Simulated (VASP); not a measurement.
# SiO2 (I-42d) in VASP: notebook

The runs below take SiO2 through single point, relaxation of cell and atoms, with PBEsol.

All numbers are computed with VASP 6.6.1; they aren't measurements. Logs are shortened: lines on timing, memory, paths and dates and some standing lists are left out, and cuts for length are marked.

## Step 1: The cell of the first run

The structure is tetragonal, space group I-42d (No. 122). The conventional cell has a = 4.982 Å, b = 4.982 Å, c = 7.338 Å, α = 90.00°, β = 90.00°, γ = 90.00°. Si (site symmetry -4) has 4 O at 1.62 Å within 2.2 Å. Within 2.2 Å of O (site symmetry 2) lie 2 Si at 1.62 Å.

## Step 2: Single point, PBEsol

The input, INCAR:

```
SYSTEM = SiO2
ALGO = Normal
EDIFF = 1E-7
ENCUT = 520
GGA = PS
ISIF = 2
ISMEAR = 0
LASPH = .TRUE.
LCHARG = .FALSE.
LREAL = .FALSE.
LWAVE = .FALSE.
NBANDS = 25
NELM = 80
PREC = Accurate
SIGMA = 0.05
```

The input, KPOINTS:

```
k-points
0
G
  8 8 8
  0 0 0
```

The input, POSCAR:

```
SiO2
1.0
   -2.4907607053      2.4907607053      3.6688662471
    2.4907607053     -2.4907607053      3.6688662471
    2.4907607053      2.4907607053     -3.6688662471
Si O
2 4
Direct
    0.0000000000      0.0000000000      0.0000000000
    0.7500000000      0.2500000000      0.5000000000
    0.9713791132      0.6250000000      0.8463791132
    0.3750000000      0.2213791132      0.3463791132
    0.7786208868      0.1250000000      0.1536208868
    0.8750000000      0.0286208868      0.6536208868
```

Potentials or basis: VASP PAW PBE potentials, release 64 (Si, O).

Started as:

```bash
$ cat potpaw_PBE.64/Si/POTCAR potpaw_PBE.64/O/POTCAR > POTCAR
$ mpirun -np 1 vasp_std > vasp.out
```

OUTCAR:

```text
SYSTEM = SiO2
   EDIFF = 1E-7
   ENCUT = 520
   GGA = PS
   ISIF = 2
   ISMEAR = 0
   LASPH = .TRUE.
   LREAL = .FALSE.
   NELM = 80
   PREC = Accurate

 ion  position               nearest neighbor table
   1  0.000  0.000  0.000-   3 1.62   4 1.62   5 1.62   6 1.62   2 3.09   2 3.09   2 3.09   2 3.09

   2  0.750  0.250  0.500-   3 1.62   4 1.62   5 1.62   6 1.62   1 3.09   1 3.09   1 3.09   1 3.09

   3  0.971  0.625  0.846-   1 1.62   2 1.62
   4  0.375  0.221  0.346-   1 1.62   2 1.62
   5  0.779  0.125  0.154-   1 1.62   2 1.62
   6  0.875  0.029  0.654-   1 1.62   2 1.62

  LATTYP: Found a body centered tetragonal cell.
 ALAT       =     4.9815214106
 C/A-ratio  =     1.4729902553

  Lattice vectors:

 A1 = (  -2.4907607053,   2.4907607053,   3.6688662471)
 A2 = (   2.4907607053,  -2.4907607053,   3.6688662471)
 A3 = (   2.4907607053,   2.4907607053,  -3.6688662471)

Analysis of symmetry for initial positions (statically):
=====================================================================
 Subroutine PRICEL returns:
 Original cell was already a primitive cell.

 Routine SETGRP: Setting up the symmetry group for a
 body centered tetragonal supercell.

 Subroutine GETGRP returns: Found  8 space group operations
 (whereof  4 operations were pure point group operations)
 out of a pool of 16 trial point group operations.

The static configuration has the point symmetry S_4 .
 The point group associated with its full space group is D_2d.

Analysis of symmetry for dynamics (positions and initial velocities):
=====================================================================
 Subroutine PRICEL returns:
 Original cell was already a primitive cell.

 Routine SETGRP: Setting up the symmetry group for a
 body centered tetragonal supercell.

 Subroutine GETGRP returns: Found  8 space group operations
 (whereof  4 operations were pure point group operations)
 out of a pool of 16 trial point group operations.

The dynamic configuration has the point symmetry S_4 .
 The point group associated with its full space group is D_2d.

 Subroutine INISYM returns: Found  8 space group operations
 (whereof  4 operations are pure point group operations),
 and found     1 'primitive' translations

----------------------------------------------------------------------------------------

                                     Primitive cell

  volume of cell :      91.0450

  direct lattice vectors                    reciprocal lattice vectors
    -2.490760705  2.490760705  3.668866247     0.000000000  0.200741885  0.136281883
     2.490760705 -2.490760705  3.668866247     0.200741885  0.000000000  0.136281883
     2.490760705  2.490760705 -3.668866247     0.200741885  0.200741885  0.000000000

  length of vectors
     5.086094506  5.086094506  5.086094506     0.242631523  0.242631523  0.283891897

  position of ions in fractional coordinates (direct lattice)
     0.000000000  0.000000000  0.000000000
     0.750000000  0.250000000  0.500000000
     0.971379113  0.625000000  0.846379113
     0.375000000  0.221379113  0.346379113
     0.778620887  0.125000000  0.153620887
     0.875000000  0.028620887  0.653620887

  ion indices of the primitive-cell ions
   primitive index   ion index
                 1           1
                 2           2
                 3           3
                 4           4
                 5           5
                 6           6

----------------------------------------------------------------------------------------

 KPOINTS: k-points

Automatic generation of k-mesh.
 Grid dimensions read from file:
 generate k-points for:    8    8    8

 Generating k-lattice:

  Cartesian coordinates                     Fractional coordinates (reciprocal lattice)
     0.000000000  0.025092736  0.017035235     0.125000000  0.000000000  0.000000000
     0.025092736  0.000000000  0.017035235     0.000000000  0.125000000  0.000000000
     0.025092736  0.025092736  0.000000000     0.000000000  0.000000000  0.125000000

  Length of vectors
     0.030328940  0.030328940  0.035486487

  Shift w.r.t. Gamma in fractional coordinates (k-lattice)
     0.000000000  0.000000000  0.000000000

 Subroutine IBZKPT returns following result:
 ===========================================

 Found     59 irreducible k-points:

 Following reciprocal coordinates:
            Coordinates               Weight
  0.000000  0.000000  0.000000      1.000000
  0.125000  0.000000  0.000000      8.000000
  0.250000  0.000000  0.000000      8.000000
  0.375000 -0.000000  0.000000      8.000000
  0.500000  0.000000  0.000000      4.000000
  0.125000  0.125000  0.000000      8.000000
[... 16 lines left out ...]
  0.250000  0.125000  0.125000     16.000000
  0.375000  0.125000  0.125000      8.000000
 [... further k-points ...]
   k-points           NKPTS =     59   k-points in BZ     NKDIM =     59   number of bands    NBANDS=     25
   number of dos      NEDOS =    301   number of ions     NIONS =      6
   total plane-waves  NPLWV =  64000
   dimension x,y,z NGX =    40 NGY =   40 NGZ =   40
   dimension x,y,z NGXF=    80 NGYF=   80 NGZF=   80
   ions per type =               2   4
   NGX,Y,Z   is equivalent  to a cutoff of  13.07, 13.07, 13.07 a.u.
   NGXF,Y,Z  is equivalent  to a cutoff of  26.15, 26.15, 26.15 a.u.
 SYSTEM =  SiO2
   PREC   = accura    normal or accurate (medium, high low for compatibility)
   ISTART =      0    job   : 0-new  1-cont  2-samecut
   ICHARG =      2    charge: 1-file 2-atom 10-const
   ISPIN  =      1    spin polarized calculation?
   LNONCOLLINEAR =      F non collinear calculations
   LSORBIT =      F    spin-orbit coupling
   LASPH  =      T    aspherical Exc in radial PAW
   ENCUT  =  520.0 eV  38.22 Ry    6.18 a.u.   9.46  9.46  9.46*2*pi/ulx,y,z
   NELM   =     80;   NELMIN=  2; NELMDL= -5     # of ELM steps
   EDIFF  = 0.1E-06   stopping-criterion for ELM
   LREAL  =      F    real-space projection
   EDIFFG = 0.1E-05   stopping-criterion for IOM
   NSW    =      0    number of steps for IOM
   IBRION =     -1    ionic relax: 0-MD 1-quasi-New 2-CG
   NFREE  =      0    steps in history (QN), initial steepest desc. (CG)
   ISIF   =      2    stress and relaxation
   ISYM   =      2    0-nonsym 1-usesym 2-fastsym
   POTIM  = 0.5000    time-step for ionic-motion
   TEBEG  =    0.0;   TEEND  =   0.0 temperature during run
   PSTRESS=    0.0 pullay stress
   NELECT =      32.0000    total number of electrons
   NUPDOWN=      -1.0000    fix difference up-down
   EMIN   =  10.00;   EMAX   =-10.00  energy-range for DOS
   EFERMI =   0.00;   METHOD = LEGACY
   ISMEAR =     0;   SIGMA  =   0.05  broadening in eV -4-tet -1-fermi 0-gaus
   EFERMI_NEDOS =   21; number of points for ismear=-14 and -15
   IALGO  =     38    algorithm
   IMIX   =      4    mixing-type and parameters
     AMIX     =   0.40;   BMIX     =  1.00
     AMIX_MAG =   1.60;   BMIX_MAG =  1.00
  volume/ion in A,a.u.               =      15.17       102.40
  Fermi-wavevector in a.u.,A,eV,Ry     =   1.155330  2.183258 18.160897  1.334788
  Thomas-Fermi vector in A             =   2.291960
   LORBIT       =      0    0 simple, 1 ext, 2 COOP (PROOUT), +10 PAW based schemes
   GGA     = PS    functional components
   LHFCALC =     F    Hartree Fock is set to
   AEXX    =    0.0000 exact exchange contribution
   IVDW    =     0    specifies the selected vdW correction
   LEPSILON=     F    determine dielectric tensor
   LRPA    =     F    only Hartree local field effects (RPA)
 non-spin polarized calculation
 Gauss-broadening in eV      SIGMA  =   0.05
  energy-cutoff  :      520.00
  volume of cell :       91.04
 maximum number of plane-waves:      2473
 NGX is ok and might be reduce to    40

 number of electron      31.9999997 magnetization

 Free energy of the ion-electron system (eV)
  ---------------------------------------------------
  ext. energy  EPLUGINS =         0.00000000
  ---------------------------------------------------
  free energy    TOTEN  =       -49.36141914 eV

  energy without entropy =      -49.36141914  energy(sigma->0) =      -49.36141914

 E-fermi :  -0.3208     XC(G=0):  -8.2379

 val. band max:       -0.5864512792   @ k =   0.0000   0.0000   0.0000
 cond. band min:       5.2287196139   @ k =   0.0000   0.0000   0.0000
 fundamental gap:      5.8151708931
 Fermi energy:        -0.3208028942

 k-point     1 :       0.0000    0.0000    0.0000
  band No.  band energies     occupation
      1     -19.6802      2.00000
      2     -17.6068      2.00000
      3     -17.6068      2.00000
      4     -17.5450      2.00000
      5      -9.8175      2.00000
      6      -6.1081      2.00000
[... 17 lines left out ...]
     24      12.3633      0.00000
     25      13.0625      0.00000

 k-point     2 :       0.1250    0.0000    0.0000
  band No.  band energies     occupation
      1     -19.6332      2.00000
      2     -17.6756      2.00000
      3     -17.6097      2.00000
      4     -17.5613      2.00000
      5      -9.6932      2.00000
      6      -6.1414      2.00000
[... 17 lines left out ...]
     24      12.2659      0.00000
     25      12.8623      0.00000

 k-point     3 :       0.2500    0.0000    0.0000
  band No.  band energies     occupation
      1     -19.5033      2.00000
      2     -17.8838      2.00000
      3     -17.6159      2.00000
      4     -17.5734      2.00000
      5      -9.3699      2.00000
      6      -6.2817      2.00000
[... 552 lines left out ...]
 k-point    23 :       0.2500    0.1250    0.1250
  band No.  band energies     occupation
      1     -19.2122      2.00000
      2     -18.2864      2.00000
      3     -17.6270      2.00000
      4     -17.5906      2.00000
      5      -8.7213      2.00000
      6      -6.8852      2.00000
[... 17 lines left out ...]
     24      11.9813      0.00000
     25      12.6012      0.00000

 k-point    24 :       0.3750    0.1250    0.1250
  band No.  band energies     occupation
      1     -19.1102      2.00000
      2     -18.4116      2.00000
      3     -17.6284      2.00000
      4     -17.5955      2.00000
      5      -8.5223      2.00000
      6      -7.0426      2.00000
[... 17 lines left out ...]
     24      12.2326      0.00000
     25      12.8424      0.00000

 [... further k-points ...]

------------------------ aborting loop because EDIFF is reached ----------------------------------------

  FORCE on cell =-STRESS in cart. coord.  units (eV):
  Direction    XX          YY          ZZ          XY          YZ          ZX
  --------------------------------------------------------------------------------------
  -------------------------------------------------------------------------------------
  Total        0.2806541      0.2806541      0.2901863      0.0000000      0.0000000      0.0000000
  in kB        4.9388536      4.9388536      5.1065972      0.0000000      0.0000000      0.0000000
  external PRESSURE =       4.9947681 kB  Pullay stress =       0.0000000 kB

 VOLUME and BASIS-vectors are now :
 -----------------------------------------------------------------------------
  energy-cutoff  :      520.00
  volume of cell :       91.04
      direct lattice vectors                 reciprocal lattice vectors
    -2.490760705  2.490760705  3.668866247     0.000000000  0.200741885  0.136281883
     2.490760705 -2.490760705  3.668866247     0.200741885  0.000000000  0.136281883
     2.490760705  2.490760705 -3.668866247     0.200741885  0.200741885  0.000000000

 POSITION                                       TOTAL-FORCE (eV/Angst)
 -----------------------------------------------------------------------------------
      0.00000      0.00000      0.00000        -0.000000     -0.000000      0.000000
     -0.00000      2.49076      1.83443         0.000000      0.000000     -0.000000
      1.24538      2.97088      2.75165         0.000000      0.022032      0.000000
      0.48011      1.24538      0.91722         0.022032      0.000000      0.000000
     -1.24538      2.01065      2.75165         0.000000     -0.022032     -0.000000
     -0.48011      3.73614      0.91722        -0.022032      0.000000     -0.000000
 -----------------------------------------------------------------------------------
    total drift:                                0.000003      0.000003      0.000002

  FREE ENERGIE OF THE ION-ELECTRON SYSTEM (eV)
  ---------------------------------------------------
  free  energy   TOTEN  =       -49.3614191437 eV

  energy  without entropy=      -49.3614191437  energy(sigma->0) =      -49.36141914
```

Wall time 2.4 min (1 thread of Intel Xeon Platinum 8488C (Sapphire Rapids), shared host); peak memory 0.27 GiB.

Results:

- Free energy: -49.3614 eV
- Pressure: 0.5 GPa
- Largest force: 0.022 eV/Å
- Band gap on the k mesh: 5.82 eV

Forces in eV/Å, atoms in the order of the input:
```
Si   0.000  0.000  0.000
Si   0.000  0.000  0.000
O    0.000  0.022  0.000
O    0.022  0.000  0.000
O    0.000 -0.022  0.000
O   -0.022  0.000  0.000
```

Caveat: the PAW data sets were made with another functional, which shifts forces and pressure a little.

## Step 3: Relaxation of cell and atoms, PBEsol

This run uses another cell than the first one, of 14.21 Å³/atom.

The input, INCAR:

```
SYSTEM = SiO2
  PREC = Accurate
  ENCUT = 600
  EDIFF = 1E-6
  ISMEAR = 0
  SIGMA = 0.05
  LREAL = .False.
  LASPH = .True.
  NELM = 100
  ALGO = Normal
  ISIF = 3
  LWAVE = .False.
  LCHARG = .False.
  GGA = PS
  IBRION = 2
  NSW = 80
  EDIFFG = -0.01
```

The input, KPOINTS:

```
regular mesh
0
Gamma
  8 8 8
  0 0 0
```

The input, POSCAR:

```
SiO2
1.0
   -2.3819372672      2.3819372672      3.7564386296
    2.3819372672     -2.3819372672      3.7564386296
    2.3819372672      2.3819372672     -3.7564386296
Si O
2 4
Direct
    0.0000000000      0.0000000000      0.0000000000
    0.7500000000      0.2500000000      0.5000000000
    0.9983800000      0.6250000000      0.8733800000
    0.3750000000      0.2483800000      0.3733800000
    0.7516200000      0.1250000000      0.1266200000
    0.8750000000      0.0016200000      0.6266200000
```

Potentials or basis: VASP PAW PBE potentials, release 64 (Si, O).

Started as:

```bash
$ cat potpaw_PBE.64/Si/POTCAR potpaw_PBE.64/O/POTCAR > POTCAR
$ mpirun -np 1 vasp_std > vasp.out
```

Wall time 25 min (1 thread of Intel Xeon Platinum 8488C (Sapphire Rapids), shared host); peak memory 0.29 GiB.

The run converged. Its results:

```yaml
Free_energy: -49.3648 eV
Relaxed_volume: 15.30 Å³/atom
Relaxed_cell: a = 5.095 Å, b = 5.095 Å, c = 5.095 Å, α = 121.18°, β = 121.18°, γ = 87.97°
Space_group_after_relaxing_to_0.1_Å: I-42d (No. 122)
Energy_gained_by_relaxing: 8.0 meV/atom
Ionic_steps: 21
Pressure_after_relaxing: 0.0 GPa
Band_gap_on_the_k_mesh: 5.79 eV
```

Stress tensor (GPa, compression positive):
```
-0.05  0.00  0.00
 0.00 -0.05  0.00
 0.00  0.00  0.08
```

The path:
| step | energy change (eV) | largest force (eV/Å) | pressure (GPa) | volume (Å³) |
| --- | --- | --- | --- | --- |
| 1 | 0.0000 | 0.1052 | -0.25 | 85.25 |
| 2 | -0.0063 | 0.0300 | 0.80 | 84.98 |
| 3 | -0.0079 | 0.0351 | 1.72 | 84.74 |
| 4 | -0.0106 | 0.0220 | 1.59 | 84.88 |
| 5 | -0.0171 | 0.0168 | 1.18 | 85.30 |
| 6 | -0.0240 | 0.0913 | 0.36 | 86.13 |
| 7 | -0.0244 | 0.1147 | 0.06 | 86.40 |
| 8 | -0.0256 | 0.1073 | 0.13 | 86.52 |
| 9 | -0.0289 | 0.0850 | 0.28 | 86.87 |
| 10 | -0.0340 | 0.0461 | 0.59 | 87.57 |
| 11 | -0.0394 | 0.0192 | 1.07 | 88.97 |
| 12 | -0.0413 | 0.0071 | 0.64 | 89.39 |
| 13 | -0.0430 | 0.0659 | -0.32 | 90.35 |
| 14 | -0.0438 | 0.0612 | -0.34 | 90.52 |
| 15 | -0.0457 | 0.0498 | -0.38 | 91.03 |
| 16 | -0.0473 | 0.0357 | -0.48 | 92.06 |
| 17 | -0.0475 | 0.0299 | 0.42 | 91.60 |
| 18 | -0.0478 | 0.0012 | 0.02 | 91.80 |
| 19 | -0.0478 | 0.0006 | 0.02 | 91.81 |
| 20 | -0.0478 | 0.0002 | 0.01 | 91.81 |
| 21 | -0.0479 | 0.0001 | -0.01 | 91.81 |

Final structure:
```yaml
crystal:
  lattice:
    - [-2.50215, 2.50215, 3.66625]
    - [2.50215, -2.50215, 3.66625]
    - [2.50215, 2.50215, -3.66625]
  atoms:
    - { symbol: Si, position: [0.00000, 0.00000, 0.00000] }
    - { symbol: Si, position: [0.75000, 0.25000, 0.50000] }
    - { symbol: O, position: [0.96878, 0.62500, 0.84378] }
    - { symbol: O, position: [0.37500, 0.21878, 0.34378] }
    - { symbol: O, position: [0.78122, 0.12500, 0.15622] }
    - { symbol: O, position: [0.87500, 0.03122, 0.65622] }
```

Levels at points of the mesh, in eV from the valence-band top:
```tsv
k point	band 13	band 14	band 15	band 16	band 17	band 18	band 19	band 20
(0.00, 0.00, 0.00)	-1.56	-0.65	0.00	0.00	5.79	8.63	10.29	10.29
(0.50, 0.00, 0.00)	-1.51	-0.80	-0.51	-0.14	8.00	8.89	9.57	10.01
(0.50, 0.50, 0.00)	-0.99	-0.99	-0.35	-0.35	8.96	8.96	10.03	10.03
(0.50, 0.50, 0.50)	-1.46	-1.46	-0.35	-0.35	8.77	8.77	10.14	10.14
```

Caveat: the PAW data sets were made with another functional, which shifts forces and pressure a little. Zero-point motion and thermal expansion aren't in these numbers.
